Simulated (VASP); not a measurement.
A run of VASP 6.6.1 is set up as follows.

INCAR

```
SYSTEM = MgSn2N2
ALGO = Normal ; EDIFF = 1E-6
ENCUT = 600 ; GGA = RP
GGA_COMPAT = .FALSE. ; ISIF = 2
ISMEAR = 0 ; LASPH = .TRUE.
LCHARG = .FALSE. ; LREAL = .FALSE.
LWAVE = .FALSE. ; NBANDS = 28
NELM = 120 ; PREC = Accurate
SIGMA = 0.01
```

File KPOINTS:

```
k-points
0
G
  3 3 2
  0 0 0
```

The input POSCAR:

```
MgSn2N2
1.0
    3.2582270917      0.0000000000      0.0000000000
    0.0000000000      3.2582270917      0.0000000000
    0.0000000000      0.0000000000      8.4529633481
Mg Sn N
1 2 2
Direct
    0.5000000000      0.5000000000      0.0000000000
    0.0000000000      0.0000000000      0.6999825989
    0.0000000000      0.0000000000      0.3000174011
    0.0000000000      0.5000000000      0.1464140302
    0.5000000000      0.0000000000      0.8535859698
```

Potentials or basis: VASP PAW PBE potentials, release 64 (Mg, Sn_d, N).

The run is started by

```console
$ cat potpaw_PBE.64/Mg/POTCAR potpaw_PBE.64/Sn_d/POTCAR potpaw_PBE.64/N/POTCAR > POTCAR
$ mpirun -np 1 vasp_std > vasp.out
```

Problem. Predict the pressure.

Solution. 8.0 GPa.

Problem. Predict the largest force.

Solution. 0.053 eV/Å.

Forces in eV/Å, atoms in the order of the input:
```
Mg   0.000  0.000  0.000
Sn   0.000  0.000 -0.034
Sn   0.000  0.000  0.034
N    0.000  0.000 -0.053
N    0.000  0.000  0.053
```

Caveat: the k points lie up to 0.64 Å⁻¹ apart; the PAW data sets were made with another functional, which shifts forces and pressure a little.

The RPBE single point behind this (5 atoms in its input) took 33 s of wall time on one MPI rank of Intel Xeon (Emerald Rapids). The host was shared with other jobs.
